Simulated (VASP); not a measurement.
FeSi2, 3 atoms in the cell. Symmetry: P4/mmm, No. 123, tetragonal system. Conventional cell: a = 2.577 Å, b = 2.577 Å, c = 4.955 Å, α = 90.00°, β = 90.00°, γ = 90.00°. Within 3.0 Å of Fe (site symmetry 4/mmm) lie 8 Si at 2.27 Å and 4 Fe at 2.58 Å. Within 3.0 Å of Si (site symmetry 4mm) lie 6 Si at 2.24 to 2.71 Å and 4 Fe at 2.27 Å. 

* Program: VASP 6.6.1
* Task: relaxation of cell and atoms
* Functional: PBEsol
* Potentials or basis: VASP PAW PBE potentials, release 64 (Fe, Si)
* Cutoff: 600 eV
* k mesh: 16 × 16 × 8
* Occupations: gaussian, width 0.1 eV
* Spin: no spin polarisation
* Target pressure: 25 GPa
* Dipole correction: no
* Further INCAR settings: ALGO = Normal; EDIFF = 1e-06; IBRION = 2; EDIFFG = -0.008; NSW = 70; ISIF = 3

Potentials or basis: VASP PAW PBE potentials, release 64 (Fe, Si).

Run with:

```sh
$ cat potpaw_PBE.64/Fe/POTCAR potpaw_PBE.64/Si/POTCAR > POTCAR
$ mpirun -np 1 vasp_std > vasp.out
```

Hardware: 1 thread of Intel Xeon 8259CL, on a shared host.

**Question.** Estimate the wall time of this run.

**Answer.** Wall time 11 min on 1 thread of Intel Xeon 8259CL (shared host), peak memory 0.26 GiB. Counts: scf iterations 58, k points 225, ion steps 11.
